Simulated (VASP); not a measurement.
Input of a VASP 6.6.1 run:

The input INCAR:

```
ALGO = Normal
DIPOL = 0.5 0.5 0.318
EDIFF = 1E-6
ENCUT = 520
GGA = PE
IDIPOL = 3
ISIF = 2
ISMEAR = 0
IVDW = 12
LASPH = True
LCHARG = False
LDIPOL = True
LREAL = False
LWAVE = False
NBANDS = 67
NELM = 60
PREC = Accurate
SIGMA = 0.1
```

Contents of KPOINTS:

```
k-points
0
Gamma
  7 6 1
```

Contents of POSCAR:

```
Ti9Si
1.0
    4.4945043382      0.0000000000      0.0000000000
   -2.2472521691      4.7862921018      0.0000000000
    0.0000000000      0.0000000000     22.4132660637
Ti Si
9 1
Direct
    0.5255594000      0.0511188000      0.1784657349
    0.8306712800      0.6613425600      0.1953093904
    0.1357831600      0.2715663200      0.2121530459
    0.3562306800      0.7124613600      0.2795276677
    0.6645445056      0.3290253357      0.2959575213
    0.9709277949      0.9415834331      0.3131009545
    0.1918593660      0.3842771862      0.3807438705
    0.5022405383      0.0046866772      0.3942145273
    0.8055868414      0.6113259178      0.4155247181
    1.3055868414      0.6113259178      0.5136808723
```

Potentials or basis: VASP PAW PBE potentials, release 64 (Ti_sv, Si).

Launch:

```bash
$ cat potpaw_PBE.64/Ti_sv/POTCAR potpaw_PBE.64/Si/POTCAR > POTCAR
$ mpirun -np 1 vasp_std > vasp.out
```

What does it give for the dispersion energy per atom?

-0.422 eV.

Estimate the band gap on the k mesh.

zero (bands 56 and 57 overlap by 0.16 eV).

Forces on the atoms (eV/Å):
```
Ti  -0.003 -0.057 -0.063
Ti  -0.001 -0.237  0.369
Ti   0.005  0.090 -0.110
Ti   0.002  0.156 -0.116
Ti  -0.005 -0.007 -0.190
Ti   0.001 -0.158 -0.013
Ti   0.003  0.152  0.646
Ti   0.001  0.047  0.843
Ti   0.000  0.359  1.070
Si  -0.002 -0.345 -2.436
```

Time and hardware: the PBE+D3(BJ) single point behind this (10 atoms in its input) took 23 min of wall time on one MPI rank of Intel Xeon 6975P-C (Granite Rapids). The host was shared with other jobs.
